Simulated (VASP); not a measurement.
# AlB2Sb3 in VASP: further runs

AlB2Sb3 is run at these levels: PBE; tasks: single point, relaxation of cell and atoms.

Program: VASP 6.6.1. These are calculated values, not measurements. Logs are shortened: lines on timing, memory, paths and dates and some standing lists are left out, and cuts for length are marked.

## Step 1: The cell of the first run

The typed cell holds 6 atoms: a = 6.590 Å, b = 6.590 Å, c = 3.314 Å, α = 90.00°, β = 90.00°, γ = 120.00°.

The cell was generated, and may not be a known phase.

## Step 2: Single point, PBE

INCAR reads:

```
ALGO = Normal
EDIFF = 1E-6
ENCUT = 500
GGA = PE
GGA_COMPAT = F
ISIF = 2
ISMEAR = 0
LASPH = T
LCHARG = F
LREAL = F
LWAVE = F
NBANDS = 21
NELM = 120
PREC = Accurate
SIGMA = 0.2
```

KPOINTS reads:

```
k-points
0
Gamma
  4 4 3
```

POSCAR reads:

```
AlB2Sb3
1.0
    6.5896413080      0.0000000000      0.0000000000
   -3.2948206540      5.7067967745      0.0000000000
    0.0000000000      0.0000000000      3.3137296999
Al B Sb
1 2 3
Direct
    0.0000000000      0.0000000000      0.0000000000
    0.3333333333      0.6666666667     -0.0005074305
    0.6666666667      0.3333333333      1.0005074305
    0.5000000000      0.0000000000      0.5000000000
    0.0000000000      0.5000000000      0.5000000000
    0.5000000000      0.5000000000      0.5000000000
```

Potentials or basis: VASP PAW PBE potentials, release 64 (Al, B, Sb).

Launch:

```sh
cat potpaw_PBE.64/Al/POTCAR potpaw_PBE.64/B/POTCAR potpaw_PBE.64/Sb/POTCAR > POTCAR
mpirun -np 1 vasp_std > vasp.out
```

OUTCAR:

```text
EDIFF = 1E-6
   ENCUT = 500
   GGA = PE
   ISIF = 2
   ISMEAR = 0
   LASPH = T
   LREAL = F
   NELM = 120
   PREC = Accurate

 ion  position               nearest neighbor table
   1  0.000  0.000  0.000-
   2  0.333  0.667  0.999-   4 2.52   5 2.52   6 2.52   4 2.52   5 2.52   6 2.52
   3  0.667  0.333  0.001-   4 2.52   5 2.52   6 2.52   4 2.52   5 2.52   6 2.52
   4  0.500  0.000  0.500-   2 2.52   3 2.52   3 2.52   2 2.52   6 3.29   5 3.29   6 3.29   5 3.29

   5  0.000  0.500  0.500-   2 2.52   3 2.52   3 2.52   2 2.52   4 3.29   4 3.29   6 3.29   6 3.29

   6  0.500  0.500  0.500-   2 2.52   3 2.52   3 2.52   2 2.52   4 3.29   4 3.29   5 3.29   5 3.29

  LATTYP: Found a hexagonal cell.
 ALAT       =     6.5896413080
 C/A-ratio  =     0.5028695106

  Lattice vectors:

 A1 = (   6.5896413080,   0.0000000000,   0.0000000000)
 A2 = (  -3.2948206540,   5.7067967745,   0.0000000000)
 A3 = (   0.0000000000,   0.0000000000,   3.3137296999)

Analysis of symmetry for initial positions (statically):
=====================================================================
 Subroutine PRICEL returns:
 Original cell was already a primitive cell.

 Routine SETGRP: Setting up the symmetry group for a
 hexagonal supercell.

 Subroutine GETGRP returns: Found 12 space group operations
 (whereof 12 operations were pure point group operations)
 out of a pool of 24 trial point group operations.

The static configuration has the point symmetry D_3d.

Analysis of symmetry for dynamics (positions and initial velocities):
=====================================================================
 Subroutine PRICEL returns:
 Original cell was already a primitive cell.

 Routine SETGRP: Setting up the symmetry group for a
 hexagonal supercell.

 Subroutine GETGRP returns: Found 12 space group operations
 (whereof 12 operations were pure point group operations)
 out of a pool of 24 trial point group operations.

The dynamic configuration has the point symmetry D_3d.

 Subroutine INISYM returns: Found 12 space group operations
 (whereof 12 operations are pure point group operations),
 and found     1 'primitive' translations

----------------------------------------------------------------------------------------

                                     Primitive cell

  volume of cell :     124.6153

  direct lattice vectors                    reciprocal lattice vectors
     6.589641308  0.000000000  0.000000000     0.151753328  0.087614825  0.000000000
    -3.294820654  5.706796774  0.000000000     0.000000000  0.175229650  0.000000000
     0.000000000  0.000000000  3.313729700     0.000000000  0.000000000  0.301774765

  length of vectors
     6.589641308  6.589641308  3.313729700     0.175229650  0.175229650  0.301774765

  position of ions in fractional coordinates (direct lattice)
     0.000000000  0.000000000  0.000000000
     0.333333333  0.666666667  0.999492569
     0.666666667  0.333333333  0.000507431
     0.500000000  0.000000000  0.500000000
     0.000000000  0.500000000  0.500000000
     0.500000000  0.500000000  0.500000000

  ion indices of the primitive-cell ions
   primitive index   ion index
                 1           1
                 2           2
                 3           3
                 4           4
                 5           5
                 6           6

----------------------------------------------------------------------------------------

 KPOINTS: k-points

Automatic generation of k-mesh.
 Grid dimensions read from file:
 generate k-points for:    4    4    3

 Generating k-lattice:

  Cartesian coordinates                     Fractional coordinates (reciprocal lattice)
     0.037938332  0.021903706  0.000000000     0.250000000  0.000000000  0.000000000
     0.000000000  0.043807412  0.000000000     0.000000000  0.250000000  0.000000000
     0.000000000  0.000000000  0.100591588     0.000000000  0.000000000  0.333333333

  Length of vectors
     0.043807412  0.043807412  0.100591588

  Shift w.r.t. Gamma in fractional coordinates (k-lattice)
     0.000000000  0.000000000  0.000000000

 Subroutine IBZKPT returns following result:
 ===========================================

 Found      9 irreducible k-points:

 Following reciprocal coordinates:
            Coordinates               Weight
  0.000000  0.000000  0.000000      1.000000
  0.250000  0.000000  0.000000      6.000000
  0.500000  0.000000  0.000000      3.000000
  0.250000  0.250000  0.000000      6.000000
  0.000000  0.000000  0.333333      2.000000
  0.250000  0.000000  0.333333      6.000000
  0.000000  0.250000  0.333333      6.000000
  0.500000  0.000000  0.333333      6.000000
  0.250000  0.250000  0.333333     12.000000
   k-points           NKPTS =      9   k-points in BZ     NKDIM =      9   number of bands    NBANDS=     21
   number of dos      NEDOS =    301   number of ions     NIONS =      6
   total plane-waves  NPLWV =  55296
   dimension x,y,z NGX =    48 NGY =   48 NGZ =   24
   dimension x,y,z NGXF=    96 NGYF=   96 NGZF=   48
   ions per type =               1   2   3
   NGX,Y,Z   is equivalent  to a cutoff of  12.11, 12.11, 12.04 a.u.
   NGXF,Y,Z  is equivalent  to a cutoff of  24.22, 24.22, 24.08 a.u.
 SYSTEM =  unknown system
   PREC   = accura    normal or accurate (medium, high low for compatibility)
   ISTART =      0    job   : 0-new  1-cont  2-samecut
   ICHARG =      2    charge: 1-file 2-atom 10-const
   ISPIN  =      1    spin polarized calculation?
   LNONCOLLINEAR =      F non collinear calculations
   LSORBIT =      F    spin-orbit coupling
   LASPH  =      T    aspherical Exc in radial PAW
   ENCUT  =  500.0 eV  36.75 Ry    6.06 a.u.  12.01 12.01  6.04*2*pi/ulx,y,z
   NELM   =    120;   NELMIN=  2; NELMDL= -5     # of ELM steps
   EDIFF  = 0.1E-05   stopping-criterion for ELM
   LREAL  =      F    real-space projection
   EDIFFG = 0.1E-04   stopping-criterion for IOM
   NSW    =      0    number of steps for IOM
   IBRION =     -1    ionic relax: 0-MD 1-quasi-New 2-CG
   NFREE  =      0    steps in history (QN), initial steepest desc. (CG)
   ISIF   =      2    stress and relaxation
   ISYM   =      2    0-nonsym 1-usesym 2-fastsym
   POTIM  = 0.5000    time-step for ionic-motion
   TEBEG  =    0.0;   TEEND  =   0.0 temperature during run
   PSTRESS=    0.0 pullay stress
   NELECT =      24.0000    total number of electrons
   NUPDOWN=      -1.0000    fix difference up-down
   EMIN   =  10.00;   EMAX   =-10.00  energy-range for DOS
   EFERMI =   0.00;   METHOD = LEGACY
   ISMEAR =     0;   SIGMA  =   0.20  broadening in eV -4-tet -1-fermi 0-gaus
   EFERMI_NEDOS =   21; number of points for ismear=-14 and -15
   IALGO  =     38    algorithm
   IMIX   =      4    mixing-type and parameters
     AMIX     =   0.40;   BMIX     =  1.00
     AMIX_MAG =   1.60;   BMIX_MAG =  1.00
  volume/ion in A,a.u.               =      20.77       140.16
  Fermi-wavevector in a.u.,A,eV,Ry     =   0.945413  1.786571 12.160961  0.893805
  Thomas-Fermi vector in A             =   2.073312
   LORBIT       =      0    0 simple, 1 ext, 2 COOP (PROOUT), +10 PAW based schemes
   GGA     = PE    functional components
   LHFCALC =     F    Hartree Fock is set to
   AEXX    =    0.0000 exact exchange contribution
   IVDW    =     0    specifies the selected vdW correction
   LEPSILON=     F    determine dielectric tensor
   LRPA    =     F    only Hartree local field effects (RPA)
 non-spin polarized calculation
 Gauss-broadening in eV      SIGMA  =   0.20
  energy-cutoff  :      500.00
  volume of cell :      124.62
 maximum number of plane-waves:      3182
   NGX = 25   NGY = 25   NGZ = 13

 number of electron      24.0000002 magnetization

 Free energy of the ion-electron system (eV)
  ---------------------------------------------------
  ext. energy  EPLUGINS =         0.00000000
  ---------------------------------------------------
  free energy    TOTEN  =       -23.55526035 eV

  energy without entropy =      -23.46390728  energy(sigma->0) =      -23.50958381

 E-fermi :   7.1160     XC(G=0):  -9.9532

 val. band max:        7.0418834260   @ k =   0.5000   0.0000   0.3333
 cond. band min:       7.2286446756   @ k =   0.0000   0.2500   0.3333
 fundamental gap:      0.1867612496
 Fermi energy:         7.1159874048

 k-point     1 :       0.0000    0.0000    0.0000
  band No.  band energies     occupation
      1      -6.1880      2.00000
      2      -2.7516      2.00000
      3      -2.7516      2.00000
      4      -2.1843      2.00000
      5       1.8634      2.00000
      6       1.8634      2.00000
[... 13 lines left out ...]
     20      11.8238      0.00000
     21      11.8238      0.00000

 k-point     2 :       0.2500    0.0000    0.0000
  band No.  band energies     occupation
      1      -5.9696      2.00000
      2      -3.9615      2.00000
      3      -2.8277      2.00000
      4      -0.8545      2.00000
      5       1.0629      2.00000
      6       2.4469      2.00000
[... 13 lines left out ...]
     20      11.7384      0.00000
     21      12.1942      0.00000

 k-point     3 :       0.5000    0.0000    0.0000
  band No.  band energies     occupation
      1      -5.5571      2.00000
      2      -4.7970      2.00000
      3      -2.8980      2.00000
      4      -0.2883      2.00000
      5       1.9912      2.00000
      6       2.2049      2.00000
[... 13 lines left out ...]
     20      12.2253      0.00000
     21      12.3793      0.00000
[... 97 lines left out ...]
 k-point     8 :       0.5000    0.0000    0.3333
  band No.  band energies     occupation
      1      -4.1716      2.00000
      2      -3.3987      2.00000
      3      -1.4621      2.00000
      4       0.7314      2.00000
      5       1.0976      2.00000
      6       1.5836      2.00000
[... 13 lines left out ...]
     20      11.7365      0.00000
     21      12.0769      0.00000

 k-point     9 :       0.2500    0.2500    0.3333
  band No.  band energies     occupation
      1      -4.1842      2.00000
      2      -3.3595      2.00000
      3      -1.5580      2.00000
      4       0.7207      2.00000
      5       1.3304      2.00000
      6       1.9919      2.00000
[... 13 lines left out ...]
     20      11.9961      0.00000
     21      12.1354      0.00000

------------------------ aborting loop because EDIFF is reached ----------------------------------------

  FORCE on cell =-STRESS in cart. coord.  units (eV):
  Direction    XX          YY          ZZ          XY          YZ          ZX
  --------------------------------------------------------------------------------------
  -------------------------------------------------------------------------------------
  Total       -0.3391899     -0.3391899      0.3824793      0.0000000      0.0000000      0.0000000
  in kB       -4.3609614     -4.3609614      4.9175327      0.0000000      0.0000000      0.0000000
  external PRESSURE =      -1.2681300 kB  Pullay stress =       0.0000000 kB

 VOLUME and BASIS-vectors are now :
 -----------------------------------------------------------------------------
  energy-cutoff  :      500.00
  volume of cell :      124.62
      direct lattice vectors                 reciprocal lattice vectors
     6.589641308  0.000000000  0.000000000     0.151753328  0.087614825  0.000000000
    -3.294820654  5.706796774  0.000000000     0.000000000  0.175229650  0.000000000
     0.000000000  0.000000000  3.313729700     0.000000000  0.000000000  0.301774765

 POSITION                                       TOTAL-FORCE (eV/Angst)
 -----------------------------------------------------------------------------------
      0.00000      0.00000      0.00000         0.000000      0.000000      0.000000
     -0.00000      3.80453      3.31205        -0.000000      0.000000      0.011126
      3.29482      1.90227      0.00168         0.000000      0.000000     -0.011126
      3.29482      0.00000      1.65686         0.000000      0.000000      0.000000
     -1.64741      2.85340      1.65686         0.000000      0.000000      0.000000
      1.64741      2.85340      1.65686         0.000000      0.000000      0.000000
 -----------------------------------------------------------------------------------
    total drift:                               -0.000000      0.000000     -0.000000

  FREE ENERGIE OF THE ION-ELECTRON SYSTEM (eV)
  ---------------------------------------------------
  free  energy   TOTEN  =       -23.5552603507 eV

  energy  without entropy=      -23.4639072785  energy(sigma->0) =      -23.50958381
```

Wall time 22 s (1 thread of Intel Xeon 8481C, shared host); peak memory 0.23 GiB.

What came out:

- Free energy: -23.5553 eV
- Pressure: -0.1 GPa
- Largest force: 0.011 eV/Å
- Band gap on the k mesh: zero (bands 12 and 13 overlap by 1.28 eV)

Forces on the atoms (eV/Å):
```
Al   0.000  0.000  0.000
B    0.000  0.000  0.011
B    0.000  0.000 -0.011
Sb   0.000  0.000  0.000
Sb   0.000  0.000  0.000
Sb   0.000  0.000  0.000
```

Caveat: the k points lie up to 0.63 Å⁻¹ apart, too coarse for converged energies and pressures of a metal; spin-orbit coupling is left out, which moves the levels of the heavy elements.

## Step 3: Single point, PBE

This run uses another cell than the first one, of 20.39 Å³/atom.

INCAR reads:

```
SYSTEM = AlB2Sb3
ALGO = Normal ; EDIFF = 1E-6
ENCUT = 500 ; GGA = PE
GGA_COMPAT = .FALSE. ; ISIF = 2
ISMEAR = 0 ; LASPH = .TRUE.
LCHARG = .FALSE. ; LREAL = .FALSE.
LWAVE = .FALSE. ; NBANDS = 21
NELM = 120 ; PREC = Accurate
SIGMA = 0.2
```

KPOINTS reads:

```
k-points
0
G
  3 3 4
  0 0 0
```

POSCAR reads:

```
AlB2Sb3
1.0
    6.5697286893     -0.0000000033      0.0000000000
   -3.2848643418      5.6895519425      0.0000000000
    0.0000000000      0.0000000000      3.2732200244
Al B Sb
1 2 3
Direct
    0.0000000000      0.0000000000      0.5000000000
    0.3333333333      0.6666666667      0.5006351161
    0.6666666667      0.3333333333      0.4993648839
    0.0000000000      0.5000000000      0.0000000000
    0.5000000000      0.0000000000      0.0000000000
    0.5000000000      0.5000000000      0.0000000000
```

Potentials or basis: VASP PAW PBE potentials, release 64 (Al, B, Sb).

Launch:

```sh
cat potpaw_PBE.64/Al/POTCAR potpaw_PBE.64/B/POTCAR potpaw_PBE.64/Sb/POTCAR > POTCAR
mpirun -np 1 vasp_std > vasp.out
```

OUTCAR:

```text
SYSTEM = AlB2Sb3
   EDIFF = 1E-6
   ENCUT = 500
   GGA = PE
   ISIF = 2
   ISMEAR = 0
   LASPH = .TRUE.
   LREAL = .FALSE.
   NELM = 120
   PREC = Accurate

 ion  position               nearest neighbor table
   1  0.000  0.000  0.500-
   2  0.333  0.667  0.501-   5 2.50   4 2.50   6 2.50   5 2.51   4 2.51   6 2.51
   3  0.667  0.333  0.499-   5 2.50   4 2.50   6 2.50   5 2.51   4 2.51   6 2.51
   4  0.000  0.500  0.000-   2 2.50   3 2.50   2 2.51   3 2.51   5 3.28   5 3.28   6 3.28   6 3.28

   5  0.500  0.000  0.000-   2 2.50   3 2.50   2 2.51   3 2.51   4 3.28   4 3.28   6 3.28   6 3.28

[... 433 lines left out ...]
  Total       -0.0396386     -0.0396386     -0.0875887      0.0000000      0.0000000     -0.0000000
  in kB       -0.5190727     -0.5190727     -1.1469861      0.0000000      0.0000000     -0.0000000
  external PRESSURE =      -0.7283772 kB  Pullay stress =       0.0000000 kB

 VOLUME and BASIS-vectors are now :
 -----------------------------------------------------------------------------
  energy-cutoff  :      500.00
  volume of cell :      122.35
      direct lattice vectors                 reciprocal lattice vectors
     6.569728689 -0.000000003  0.000000000     0.152213287  0.087880382  0.000000000
    -3.284864342  5.689551942  0.000000000     0.000000000  0.175760765  0.000000000
     0.000000000  0.000000000  3.273220024     0.000000000  0.000000000  0.305509557

 POSITION                                       TOTAL-FORCE (eV/Angst)
 -----------------------------------------------------------------------------------
      0.00000      0.00000      1.63661         0.000000     -0.000000      0.000000
      0.00000      3.79303      1.63869         0.000000     -0.000000     -0.015548
      3.28486      1.89652      1.63453        -0.000000      0.000000      0.015548
     -1.64243      2.84478      0.00000         0.000000     -0.000000      0.000000
      3.28486     -0.00000      0.00000         0.000000     -0.000000      0.000000
      1.64243      2.84478      0.00000         0.000000     -0.000000      0.000000
 -----------------------------------------------------------------------------------
    total drift:                               -0.000000      0.000000      0.000000

  FREE ENERGIE OF THE ION-ELECTRON SYSTEM (eV)
  ---------------------------------------------------
  free  energy   TOTEN  =       -23.7361927571 eV

  energy  without entropy=      -23.6600331467  energy(sigma->0) =      -23.69811295
```

stdout:

```text
POSCAR found type information on POSCAR AlB Sb
 POSCAR found :  3 types and       6 ions
 scaLAPACK will be used
 LDA part: xc-table for (Slater+PW92), standard interpolation
 POSCAR, INCAR and KPOINTS ok, starting setup
 FFT: planning ... GRIDC
 FFT: planning ... GRID_SOFT
 FFT: planning ... GRID
 WAVECAR not read
 entering main loop
```

It took 17 s on 1 thread of Intel Xeon 8481C, shared host; peak memory 0.23 GiB.

Results:

* Free energy: -23.7362 eV
* Pressure: -0.1 GPa
* Largest force: 0.016 eV/Å
* Band gap on the k mesh: zero (bands 12 and 13 overlap by 2.11 eV)

Forces in eV/Å, atoms in the order of the input:
```
Al   0.000  0.000  0.000
B    0.000  0.000 -0.016
B    0.000  0.000  0.016
Sb   0.000  0.000  0.000
Sb   0.000  0.000  0.000
Sb   0.000  0.000  0.000
```

Caveat: the k points lie up to 0.48 Å⁻¹ apart, too coarse for converged energies and pressures of a metal; spin-orbit coupling is left out, which moves the levels of the heavy elements.

## Step 4: Single point, PBE

This run uses another cell than the first one, of 28.64 Å³/atom.

INCAR reads:

```
SYSTEM = AlB2Sb3
PREC = Accurate
ENCUT = 500
EDIFF = 1E-6
ISMEAR = 0
SIGMA = 0.2
LREAL = .False.
LASPH = .True.
NELM = 120
ALGO = Normal
ISIF = 2
LWAVE = .False.
LCHARG = .False.
GGA = PE
NBANDS = 21
GGA_COMPAT = .False.
```

KPOINTS reads:

```
regular mesh
0
Gamma
  4 4 4
  0 0 0
```

POSCAR reads:

```
AlB2Sb3
1.0
    5.9888085086      0.0000000032      0.0000000000
   -2.9944042571      5.1864603053      0.0000000000
    0.0000000000      0.0000000000      5.5333204649
Al B Sb
1 2 3
Direct
    0.0000000000      0.0000000000      0.5000000000
    0.0000000000      0.0000000000      0.1409830796
    0.0000000000      0.0000000000      0.8590169204
    0.5000000000      0.0000000000      0.0000000000
    0.0000000000      0.5000000000      0.0000000000
    0.5000000000      0.5000000000      0.0000000000
```

Launch:

```sh
cat potpaw_PBE.64/Al/POTCAR potpaw_PBE.64/B/POTCAR potpaw_PBE.64/Sb/POTCAR > POTCAR
mpirun -np 1 vasp_std > vasp.out
```

Run time: 38 s. Hardware: 1 thread of Intel Xeon 8481C, shared host; peak memory 0.29 GiB.

Results (log left out):

| Property | Result |
| --- | --- |
| Free energy | -24.1036 eV |
| Pressure | 0.0 GPa |
| Largest force | 0.027 eV/Å |
| Band gap on the k mesh | zero (bands 12 and 13 overlap by 1.16 eV) |

Forces on the atoms (eV/Å):
```
Al   0.000  0.000  0.000
B    0.000  0.000  0.027
B    0.000  0.000 -0.027
Sb   0.000  0.000  0.000
Sb   0.000  0.000  0.000
Sb   0.000  0.000  0.000
```

Stress tensor (GPa, compression positive):
```
-0.01  0.00  0.00
 0.00 -0.01  0.00
 0.00  0.00  0.16
```

Levels at points of the mesh, in eV from the Fermi level:
```
           k point  band 8  band 9  band 10  band 11  band 12  band 13  band 14  band 15  band 16  band 17
(0.00, 0.00, 0.00)   -4.95   -4.95    -1.76     0.73     0.73     1.40     1.40     1.80     1.80     2.15
(0.50, 0.00, 0.00)   -2.56   -2.25    -1.61    -0.58    -0.46    -0.03     0.35     0.76     1.54     1.96
(0.00, 0.00, 0.50)   -4.81   -2.70    -2.43    -0.16    -0.16     0.18     0.18     2.05     2.05     2.26
(0.50, 0.00, 0.50)   -2.64   -2.36    -1.26    -1.20    -1.19    -0.40     0.51     0.84     2.02     2.15
```

Caveat: spin-orbit coupling is left out, which moves the levels of the heavy elements.

(Part 1 of 2 ends here.)

The gap in the log of VASP goes by the Fermi energy; the results here count the filled bands.